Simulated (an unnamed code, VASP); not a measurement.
In in VASP and in the unnamed code

```xyz
1
Lattice="-1.6020 1.6282 2.4756 1.6282 -1.6020 2.4756 1.5261 1.5261 -2.4583" Properties=species:S:1:pos:R:3 pbc="T T T"
In    0.0000    0.0000    0.0000
```

Alike in both runs: task single point; functional LDA; k mesh 12 × 12 × 14; occupations fermi-dirac, width 0.1 eV; no spin polarisation.

```csv
,VASP,unnamed code
version,VASP 6.6.1,unnamed code
potentials or method,"VASP PAW LDA potentials, release 64 (In_d), cutoff 520 eV","plane waves (420 eV) with PAW, scalar-relativistic"
valence electrons in the cell,13,13
```

|  | VASP | unnamed code | unnamed code less VASP |
| --- | --- | --- | --- |
| pressure (GPa) | 0.0 | 0.0 | -0.04 |

LDA's correlation is that of Perdew and Zunger in VASP and of Perdew and Wang (1992) in the unnamed code.

Time and hardware:

|  | VASP | unnamed code |
| --- | --- | --- |
| wall time | not given | 4.6 s |
| run on | 1 core | 2 threads |
| processor | Intel Xeon Platinum 8259CL (Skylake/Cascade Lake) | Arm Neoverse V1 |
| launch command | `mpirun -np 1 vasp_std > vasp.out` | `dft run input.yaml --threads 2 --pin off --max-ram 5120MiB --backend cpu --events-out ev --progress --plain --runs-dir out` |

Each run was timed once on a shared host, so it is rough. A run may also have computed things that aren't shown. The unnamed code was a development build.
